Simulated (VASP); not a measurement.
Write the native input for VASP 6.6.1 that does the following.

| Property | Result |
| --- | --- |
| Task | single point |
| Functional | PBEsol |
| Potentials or basis | VASP PAW PBE potentials, release 64 (Ra_sv, Si) |
| Cutoff | 500 eV |
| k mesh | 4 × 4 × 4 |
| Occupations | gaussian, width 0.05 eV |
| Spin | no spin polarisation |
| Dipole correction | no |
| Further INCAR settings | ALGO = Normal; EDIFF = 1e-06; NBANDS = 16 |

The structure of RaSi2 lies in POSCAR:

```
RaSi2
1.0
    0.0000000000      3.7482068900      3.7482068900
    3.7482068900      0.0000000000      3.7482068900
    3.7482068900      3.7482068900      0.0000000000
Ra Si
1 2
Direct
    0.0000000000      0.0000000000      0.0000000000
    0.2500000000      0.2500000000      0.2500000000
    0.7500000000      0.7500000000      0.7500000000
```

These files were run (other wordings do the same):

INCAR

```
PREC = Accurate
ENCUT = 500
EDIFF = 1E-6
ISMEAR = 0
SIGMA = 0.05
LREAL = False
LASPH = True
NELM = 120
ALGO = Normal
ISIF = 2
LWAVE = False
LCHARG = True
GGA = PS
LELF = True
LVHAR = True
NBANDS = 16
GGA_COMPAT = False
```

KPOINTS

```
Automatic mesh
0
Gamma
  4 4 4
```

Potentials or basis: VASP PAW PBE potentials, release 64 (Ra_sv, Si).

Run with:

```bash
$ cat potpaw_PBE.64/Ra_sv/POTCAR potpaw_PBE.64/Si/POTCAR > POTCAR
$ mpirun -np 1 vasp_std > vasp.out
```

It gave:

The pressure is -1.6 GPa and the band gap on the k mesh is zero (bands 9 and 10 overlap by 0.34 eV).

Caveat: the k points lie up to 0.36 Å⁻¹ apart; the PAW data sets were made with another functional, which shifts forces and pressure a little; spin-orbit coupling is left out, which moves the levels of the heavy elements.

Wall time 21 s on 1 thread of Intel Xeon 8259CL (shared host), peak memory 0.24 GiB.
